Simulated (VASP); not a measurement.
The system is Mn3SnN.

```
Mn Sn N
1.0
     3.87894    0.00000    0.00000
     0.00000    3.87894    0.00000
     0.00000    0.00000    3.87894
Mn Sn N
3 1 1
Cartesian
  0.0000 1.9395 1.9395
  1.9395 1.9395 0.0000
  1.9395 0.0000 1.9395
  0.0000 0.0000 0.0000
  1.9395 1.9395 1.9395
```

```yaml
Program: VASP 6.6.1
Task: relaxation of cell and atoms
Functional: BLYP
Dispersion: D3(BJ)
Potentials_or_basis: VASP PAW PBE potentials, release 64 (Mn_pv, Sn_d, N)
Cutoff: 600 eV
k_mesh: 6 × 6 × 6
Occupations: gaussian, width 0.15 eV
Spin: collinear spin, ferromagnetic start
Starting_moments: "[4.0, 4.0, 4.0, 0.0, 0.0] μB"
```

At the start: pressure -3.5 GPa; volume 11.67 Å³/atom.

Q: How do energy, volume and symmetry change on relaxing?

A: Over 3 steps the energy falls by 2.3 meV/atom and the volume is 11.47 Å³/atom (-1.8 %); space group Pm-3m (No. 221, to 0.1 Å) before and after; moment 2.63 μB per cell.

The path:
```tsv
step	energy change (eV)	largest force (eV/Å)	pressure (GPa)	volume (Å³)
1	0.0000	0.0000	-3.54	58.36
2	0.0036	0.0000	4.45	56.21
3	-0.0117	0.0000	0.06	57.34
```

Final structure:
```
Mn Sn N
1.0
     3.85608    0.00000    0.00000
     0.00000    3.85608    0.00000
     0.00000    0.00000    3.85608
Mn Sn N
3 1 1
Direct
  0.00000 0.50000 0.50000
  0.50000 0.50000 0.00000
  0.50000 0.00000 0.50000
  0.00000 0.00000 0.00000
  0.50000 0.50000 0.50000
```

Caveat: the PAW data sets were made with another functional, which shifts forces and pressure a little; the run started ferromagnetic, and an antiferromagnetic order may lie lower in energy.

Run time: the BLYP+D3(BJ) cell relaxation behind this (5 atoms in its input) took 2.1 min of wall time on one MPI rank of Intel Xeon 6975P-C (Granite Rapids). Launch command: `mpirun -np 1 vasp_std > vasp.out`. The host was shared with other jobs, which can slow a run.
